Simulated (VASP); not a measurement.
Input of a VASP 6.6.1 run:

The input INCAR:

```
SYSTEM = CoSn
ALGO = Fast
EDIFF = 1E-6
ENCUT = 520
GGA = PE
ISIF = 2
ISMEAR = 0
LASPH = .TRUE.
LCHARG = .FALSE.
LREAL = .FALSE.
LWAVE = .FALSE.
NBANDS = 44
NELM = 80
PREC = Accurate
SIGMA = 0.1
```

The input KPOINTS:

```
k-points
0
G
  12 12 10
  0 0 0
```

POSCAR

```
CoSn
1.0
    4.9619938569      0.0000000000      0.0000000000
   -2.4809969285      4.2972127335      0.0000000000
    0.0000000000      0.0000000000      3.9635874214
Co Sn
3 3
Direct
    0.0000000000      0.5000000000      0.0000000000
    0.5000000000      0.5000000000      0.0000000000
    0.5000000000      0.0000000000      0.0000000000
    0.6666666667      0.3333333333      0.5000000000
    0.3333333333      0.6666666667      0.5000000000
    0.0000000000      0.0000000000      0.0000000000
```

Potentials or basis: VASP PAW PBE potentials, release 64 (Co, Sn_d).

Run with:

```bash
$ cat potpaw_PBE.64/Co/POTCAR potpaw_PBE.64/Sn_d/POTCAR > POTCAR
$ mpirun -np 1 vasp_std > vasp.out
```

Problem. What does it give for the band gap on the k mesh?

Solution. Zero (an odd number of electrons rules out a gap without spin polarisation).

Problem. Predict the pressure.

Solution. 39.9 GPa.

Caveat: the cell stands under pressure; spin-orbit coupling is left out, which moves the levels of the heavy elements; the run has no spin polarisation. Spin polarisation is off, so any magnetic state and its effect on volume and gap are missing.

The PBE single point behind this (6 atoms in its input) needed 6.8 min (wall time) on one MPI rank of AMD EPYC 9R45 (Zen 5). The host was shared, so the time is rough.
